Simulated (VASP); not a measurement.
# TaS2 in VASP: single point with revPBE+D3(BJ)

Aim: the single point of TaS2 with revPBE+D3(BJ).

All numbers are computed with VASP 6.6.1; they aren't measurements. Logs are shortened: lines on timing, memory, paths and dates and some standing lists are left out, and cuts for length are marked.

### Step 1. The cell of the first run

The cell holds a slab with vacuum, 3 atoms: a = 3.281 Å, b = 3.281 Å, c = 25.900 Å, α = 90.00°, β = 90.00°, γ = 120.00°.

### Step 2. Single point, revPBE+D3(BJ)

Contents of INCAR:

```
SYSTEM = TaS2
ALGO     = Normal         ! electronic algorithm
DIPOL    = 0.5 0.5 0.363
EDIFF    = 1E-6           ! SCF threshold, eV
ENCUT    = 400            ! plane-wave cutoff, eV
GGA      = RE             ! functional
GGA_COMPAT= .False.      
IDIPOL   = 3            
ISIF     = 2              ! what is computed and relaxed
ISMEAR   = 0              ! smearing method
IVDW     = 12             ! dispersion correction
LASPH    = .True.         ! aspherical terms in the spheres
LCHARG   = .True.         ! write CHGCAR
LDIPOL   = .True.       
LELF     = .True.         ! ELF
LREAL    = .False.        ! projectors in reciprocal space
LVACPOTAV= .True.       
LVHAR    = .True.       
LWAVE    = .False.        ! write WAVECAR
NBANDS   = 18             ! bands
NELM     = 120            ! most SCF steps
NELMDL   = -8           
PREC     = Accurate       ! precision mode
SIGMA    = 0.04           ! smearing width, eV
```

Contents of KPOINTS:

```
k-points
0
Gamma
  12 12 1
  0 0 0
```

Contents of POSCAR:

```
TaS2
1.0
    3.2811215282      0.0000000000      0.0000000000
   -1.6405607641      2.8415345963      0.0000000000
    0.0000000000      0.0000000000     25.9000000000
S Ta
2 1
Direct
    0.6666666667      0.3333333333      0.3024256079
    0.6666666667      0.3333333333      0.4240676522
    0.3333333333      0.6666666667      0.3634573626
```

Potentials or basis: VASP PAW PBE potentials, release 64 (S, Ta_pv).

Launch:

```console
cat potpaw_PBE.64/S/POTCAR potpaw_PBE.64/Ta_pv/POTCAR > POTCAR
mpirun -np 1 vasp_std > vasp.out
```

OUTCAR:

```text
SYSTEM = TaS2
   EDIFF = 1E-6
   ENCUT = 400
   GGA = RE
   ISIF = 2
   ISMEAR = 0
   IVDW = 12
   LASPH = .True.
   LREAL = .False.
   NELM = 120
   NELMDL = -8
   PREC = Accurate
 IVDW          = 12

 ion  position               nearest neighbor table
   1  0.667  0.333  0.302-   3 2.47   3 2.47   3 2.47
   2  0.667  0.333  0.424-   3 2.46   3 2.46   3 2.46
   3  0.333  0.667  0.363-   2 2.46   2 2.46   2 2.46   1 2.47   1 2.47   1 2.47

  LATTYP: Found a hexagonal cell.
 ALAT       =     3.2811215282
 C/A-ratio  =     7.8936423956

  Lattice vectors:

 A1 = (   3.2811215282,   0.0000000000,   0.0000000000)
 A2 = (  -1.6405607641,   2.8415345963,   0.0000000000)
 A3 = (   0.0000000000,   0.0000000000,  25.9000000000)

Analysis of symmetry for initial positions (statically):
=====================================================================
 Subroutine PRICEL returns:
 Original cell was already a primitive cell.

 Routine SETGRP: Setting up the symmetry group for a
 hexagonal supercell.

 Subroutine GETGRP returns: Found  6 space group operations
 (whereof  6 operations were pure point group operations)
 out of a pool of 24 trial point group operations.

The static configuration has the point symmetry C_3v.

Analysis of symmetry for dynamics (positions and initial velocities):
=====================================================================
 Subroutine PRICEL returns:
 Original cell was already a primitive cell.

 Routine SETGRP: Setting up the symmetry group for a
 hexagonal supercell.

 Subroutine GETGRP returns: Found  6 space group operations
 (whereof  6 operations were pure point group operations)
 out of a pool of 24 trial point group operations.

The dynamic configuration has the point symmetry C_3v.

 Subroutine INISYM returns: Found  6 space group operations
 (whereof  6 operations are pure point group operations),
 and found     1 'primitive' translations

----------------------------------------------------------------------------------------

                                     Primitive cell

  volume of cell :     241.4766

  direct lattice vectors                    reciprocal lattice vectors
     3.281121528  0.000000000  0.000000000     0.304773838  0.175961257  0.000000000
    -1.640560764  2.841534596  0.000000000     0.000000000  0.351922514  0.000000000
     0.000000000  0.000000000 25.900000000     0.000000000  0.000000000  0.038610039

  length of vectors
     3.281121528  3.281121528 25.900000000     0.351922514  0.351922514  0.038610039

  position of ions in fractional coordinates (direct lattice)
     0.666666667  0.333333333  0.302425608
     0.666666667  0.333333333  0.424067652
     0.333333333  0.666666667  0.363457363

  ion indices of the primitive-cell ions
   primitive index   ion index
                 1           1
                 2           2
                 3           3

----------------------------------------------------------------------------------------

 KPOINTS: k-points

Automatic generation of k-mesh.
 Grid dimensions read from file:
 generate k-points for:   12   12    1

 Generating k-lattice:

  Cartesian coordinates                     Fractional coordinates (reciprocal lattice)
     0.025397820  0.014663438  0.000000000     0.083333333  0.000000000  0.000000000
     0.000000000  0.029326876  0.000000000     0.000000000  0.083333333  0.000000000
     0.000000000  0.000000000  0.038610039     0.000000000  0.000000000  1.000000000

  Length of vectors
     0.029326876  0.029326876  0.038610039

  Shift w.r.t. Gamma in fractional coordinates (k-lattice)
     0.000000000  0.000000000  0.000000000

 Subroutine IBZKPT returns following result:
 ===========================================

 Found     19 irreducible k-points:

 Following reciprocal coordinates:
            Coordinates               Weight
  0.000000  0.000000  0.000000      1.000000
  0.083333  0.000000  0.000000      6.000000
  0.166667  0.000000  0.000000      6.000000
  0.250000  0.000000  0.000000      6.000000
  0.333333  0.000000  0.000000      6.000000
  0.416667  0.000000  0.000000      6.000000
[... 11 lines left out ...]
  0.333333  0.250000  0.000000     12.000000
  0.333333  0.333333  0.000000      2.000000
   k-points           NKPTS =     19   k-points in BZ     NKDIM =     19   number of bands    NBANDS=     18
   number of dos      NEDOS =    301   number of ions     NIONS =      3
   total plane-waves  NPLWV = 103680
   dimension x,y,z NGX =    24 NGY =   24 NGZ =  180
   dimension x,y,z NGXF=    48 NGYF=   48 NGZF=  360
   ions per type =               2   1
   NGX,Y,Z   is equivalent  to a cutoff of  12.16, 12.16, 11.55 a.u.
   NGXF,Y,Z  is equivalent  to a cutoff of  24.32, 24.32, 23.11 a.u.
 SYSTEM =  TaS2
   PREC   = accura    normal or accurate (medium, high low for compatibility)
   ISTART =      0    job   : 0-new  1-cont  2-samecut
   ICHARG =      2    charge: 1-file 2-atom 10-const
   ISPIN  =      1    spin polarized calculation?
   LNONCOLLINEAR =      F non collinear calculations
   LSORBIT =      F    spin-orbit coupling
   LASPH  =      T    aspherical Exc in radial PAW
   ENCUT  =  400.0 eV  29.40 Ry    5.42 a.u.   5.35  5.35 42.24*2*pi/ulx,y,z
   NELM   =    120;   NELMIN=  2; NELMDL= -8     # of ELM steps
   EDIFF  = 0.1E-05   stopping-criterion for ELM
   LREAL  =      F    real-space projection
   EDIFFG = 0.1E-04   stopping-criterion for IOM
   NSW    =      0    number of steps for IOM
   IBRION =     -1    ionic relax: 0-MD 1-quasi-New 2-CG
   NFREE  =      0    steps in history (QN), initial steepest desc. (CG)
   ISIF   =      2    stress and relaxation
   ISYM   =      2    0-nonsym 1-usesym 2-fastsym
   POTIM  = 0.5000    time-step for ionic-motion
   TEBEG  =    0.0;   TEEND  =   0.0 temperature during run
   PSTRESS=    0.0 pullay stress
   NELECT =      23.0000    total number of electrons
   NUPDOWN=      -1.0000    fix difference up-down
   EMIN   =  10.00;   EMAX   =-10.00  energy-range for DOS
   EFERMI =   0.00;   METHOD = LEGACY
   ISMEAR =     0;   SIGMA  =   0.04  broadening in eV -4-tet -1-fermi 0-gaus
   EFERMI_NEDOS =   21; number of points for ismear=-14 and -15
   IALGO  =     38    algorithm
   IMIX   =      4    mixing-type and parameters
     AMIX     =   0.40;   BMIX     =  1.00
     AMIX_MAG =   1.60;   BMIX_MAG =  1.00
  volume/ion in A,a.u.               =      80.49       543.19
  Fermi-wavevector in a.u.,A,eV,Ry     =   0.747640  1.412834  7.605185  0.558965
  Thomas-Fermi vector in A             =   1.843742
   LORBIT       =      0    0 simple, 1 ext, 2 COOP (PROOUT), +10 PAW based schemes
   GGA     = RE    functional components
   LHFCALC =     F    Hartree Fock is set to
   AEXX    =    0.0000 exact exchange contribution
   IVDW    =    12    specifies the selected vdW correction
   LEPSILON=     F    determine dielectric tensor
   LRPA    =     F    only Hartree local field effects (RPA)
 non-spin polarized calculation
 Gauss-broadening in eV      SIGMA  =   0.04
  energy-cutoff  :      400.00
  volume of cell :      241.48
 maximum number of plane-waves:      4477
 NGX is ok and might be reduce to    24
   NGX = 11   NGY = 11   NGZ = 85

 number of electron      22.9999996 magnetization

 dipolmoment           0.000000      0.000000     -0.001314 electrons x Angstroem

 Free energy of the ion-electron system (eV)
  ---------------------------------------------------
  ext. energy  EPLUGINS =         0.00000000
  ---------------------------------------------------
  free energy    TOTEN  =       -22.23600803 eV

  energy without entropy =      -22.23474372  energy(sigma->0) =      -22.23537587

 E-fermi :  -3.2638     XC(G=0):  -2.8854

 val. band max:       -3.2685947221   @ k =   0.2500   0.0000   0.0000
 cond. band min:      -3.1745543218   @ k =   0.3333   0.1667   0.0000
 fundamental gap:      0.0940404003
 Fermi energy:        -3.2638105658

 k-point     1 :       0.0000    0.0000    0.0000
  band No.  band energies     occupation
      1     -37.7257      2.00000
      2     -37.5854      2.00000
      3     -37.5854      2.00000
      4     -17.3813      2.00000
      5     -15.8214      2.00000
      6      -8.9649      2.00000
[... 10 lines left out ...]
     17       1.6419      0.00000
     18       2.1803      0.00000

 k-point     2 :       0.0833    0.0000    0.0000
  band No.  band energies     occupation
      1     -37.7212      2.00000
      2     -37.6094      2.00000
      3     -37.5909      2.00000
      4     -17.2775      2.00000
      5     -15.7889      2.00000
      6      -8.8385      2.00000
[... 10 lines left out ...]
     17       2.0245      0.00000
     18       2.3140      0.00000

 k-point     3 :       0.1667    0.0000    0.0000
  band No.  band energies     occupation
      1     -37.7088      2.00000
      2     -37.6745      2.00000
      3     -37.6058      2.00000
      4     -16.9837      2.00000
      5     -15.6968      2.00000
      6      -8.4953      2.00000
[... 10 lines left out ...]
     17       2.5882      0.00000
     18       2.6968      0.00000

 k-point     4 :       0.2500    0.0000    0.0000
  band No.  band energies     occupation
      1     -37.7622      2.00000
      2     -37.6918      2.00000
      3     -37.6261      2.00000
      4     -16.5529      2.00000
      5     -15.5626      2.00000
      6      -8.1289      2.00000
[... 10 lines left out ...]
     17       3.1562      0.00000
     18       3.2927      0.00000

 k-point     5 :       0.3333    0.0000    0.0000
  band No.  band energies     occupation
      1     -37.8483      2.00000
      2     -37.6747      2.00000
      3     -37.6463      2.00000
      4     -16.0758      2.00000
      5     -15.4168      2.00000
      6      -8.4115      2.00000
[... 10 lines left out ...]
     17       3.5689      0.00000
     18       4.0167      0.00000

 k-point     6 :       0.4167    0.0000    0.0000
  band No.  band energies     occupation
      1     -37.9104      2.00000
      2     -37.6622      2.00000
      3     -37.6611      2.00000
      4     -15.6844      2.00000
      5     -15.3009      2.00000
      6      -8.8874      2.00000
[... 202 lines left out ...]
 k-point    16 :       0.4167    0.1667    0.0000
  band No.  band energies     occupation
      1     -37.9047      2.00000
      2     -37.7210      2.00000
      3     -37.6537      2.00000
      4     -15.4090      2.00000
      5     -15.1979      2.00000
      6      -8.6861      2.00000
[... 10 lines left out ...]
     17       2.9176      0.00000
     18       5.4706      0.00000

 k-point    17 :       0.2500    0.2500    0.0000
  band No.  band energies     occupation
      1     -37.8693      2.00000
      2     -37.7326      2.00000
      3     -37.6576      2.00000
      4     -15.5498      2.00000
      5     -15.2361      2.00000
      6      -8.3236      2.00000
[... 10 lines left out ...]
     17       3.9963      0.00000
     18       4.8963      0.00000

 k-point    18 :       0.3333    0.2500    0.0000
  band No.  band energies     occupation
      1     -37.8735      2.00000
      2     -37.7674      2.00000
      3     -37.6514      2.00000
      4     -15.3396      2.00000
      5     -15.1624      2.00000
      6      -8.2871      2.00000
[... 10 lines left out ...]
     17       3.5704      0.00000
     18       4.7850      0.00000

 k-point    19 :       0.3333    0.3333    0.0000
  band No.  band energies     occupation
      1     -37.8473      2.00000
      2     -37.8082      2.00000
      3     -37.6491      2.00000
      4     -15.2638      2.00000
      5     -15.1309      2.00000
      6      -8.3039      2.00000
[... 10 lines left out ...]
     17       3.8677      0.00000
     18       4.1912      0.00000

------------------------ aborting loop because EDIFF is reached ----------------------------------------

 Edisp (eV)   -1.74105

 E8    (eV) :    -1.2444

  FORCE on cell =-STRESS in cart. coord.  units (eV):
  Direction    XX          YY          ZZ          XY          YZ          ZX
  --------------------------------------------------------------------------------------
  -------------------------------------------------------------------------------------
  Total       0.60923     0.60923     0.19175    -0.00000     0.00000    -0.00000
  in kB       4.04218     4.04218     1.27223    -0.00000     0.00000    -0.00000
  external pressure =        3.12 kB  Pullay stress =        0.00 kB

 VOLUME and BASIS-vectors are now :
 -----------------------------------------------------------------------------
  energy-cutoff  :      400.00
  volume of cell :      241.48
      direct lattice vectors                 reciprocal lattice vectors
     3.281121528  0.000000000  0.000000000     0.304773838  0.175961257  0.000000000
    -1.640560764  2.841534596  0.000000000     0.000000000  0.351922514  0.000000000
     0.000000000  0.000000000 25.900000000     0.000000000  0.000000000  0.038610039

 POSITION                                       TOTAL-FORCE (eV/Angst)
 -----------------------------------------------------------------------------------
      1.64056      0.94718      7.83282        -0.000000     -0.000000     -0.002505
      1.64056      0.94718     10.98335        -0.000000     -0.000000      0.138009
     -0.00000      1.89436      9.41355         0.000000      0.000000     -0.135504
 -----------------------------------------------------------------------------------
    total drift:                               -0.000000     -0.000000     -0.000298

  FREE ENERGIE OF THE ION-ELECTRON SYSTEM (eV)
  ---------------------------------------------------
  free  energy   TOTEN  =       -23.9770575932 eV

  energy  without entropy=      -23.9757932869  energy(sigma->0) =      -23.97642544

 vacuum level on the upper side and lower side of the slab         2.507         2.533
```

It took 3 min on 1 thread of Intel Xeon Platinum 8259CL at 2.50GHz (Skylake/Cascade Lake), shared host; peak memory 0.33 GiB.

Results:

```yaml
Free_energy: -23.9771 eV
Largest_force: 0.138 eV/Å
Band_gap_on_the_k_mesh: zero (an odd number of electrons rules out a gap without spin polarisation)
Dispersion_energy_per_atom: -0.580 eV
```

Forces on the atoms (eV/Å):
```
S    0.000  0.000 -0.003
S    0.000  0.000  0.138
Ta   0.000  0.000 -0.136
```

Caveat: the PAW data sets were made with another functional, which shifts forces and pressure a little; spin-orbit coupling is left out, which moves the levels of the heavy elements; an odd number of electrons without spin polarisation forces a metal; a magnetic or distorted state may lie lower.

The gap in the log of VASP goes by the Fermi energy; the results here count the filled bands.